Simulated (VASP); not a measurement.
Set up this calculation in VASP 6.6.1, as the native input.

* Task: single point
* Functional: PBE
* Potentials or basis: VASP PAW PBE potentials, release 64 (Zn, O)
* Cutoff: 600 eV
* k mesh: 6 × 6 × 6
* Occupations: gaussian, width 0.1 eV
* Spin: collinear spin, ferromagnetic start
* Starting moments: [0.0, 0.0, 0.0, 1.0] μB
* Dipole correction: no
* Further INCAR settings: ALGO = Normal; EDIFF = 1e-06; NBANDS = 33

The structure of Zn3O lies in POSCAR:

```
Zn3O
1.0
    3.6360520056      0.0000000000      0.0000000000
    0.0000000000      3.6360520056      0.0000000000
    0.0000000000      0.0000000000      3.5986784659
Zn O
3 1
Direct
    0.0000000000      0.5000000000      0.5000000000
    0.5000000000      0.0000000000      0.5000000000
    0.5000000000      0.5000000000      0.0000000000
    0.0000000000      0.0000000000      0.0000000000
```

These files were run (other wordings do the same):

INCAR

```
PREC = Accurate
ENCUT = 600
EDIFF = 1E-6
ISMEAR = 0
SIGMA = 0.1
LREAL = F
LASPH = T
NELM = 200
ALGO = Normal
ISIF = 2
LWAVE = F
LCHARG = T
ISPIN = 2
MAGMOM = 0 0 0 1
LORBIT = 11
GGA = PE
LELF = T
LVHAR = T
NBANDS = 33
GGA_COMPAT = F
```

KPOINTS

```
regular mesh
0
Gamma
  6 6 6
```

Potentials or basis: VASP PAW PBE potentials, release 64 (Zn, O).

Launch:

```bash
$ cat potpaw_PBE.64/Zn/POTCAR potpaw_PBE.64/O/POTCAR > POTCAR
$ mpirun -np 1 vasp_std > vasp.out
```

It gave:

```json
{
  "Pressure": "14.7 GPa",
  "Band gap on the k mesh": "zero (filled and empty bands overlap)",
  "Net moment": "0.00 μB per cell",
  "Valence electrons inside the program's atomic spheres": "Zn 10.82, 10.83 (each value once); O 4.82"
}
```

Caveat: the cell stands under pressure.

It took 3.2 min on 1 thread of Oxide Virtual Turin-like Processor (shared host), peak memory 0.22 GiB.
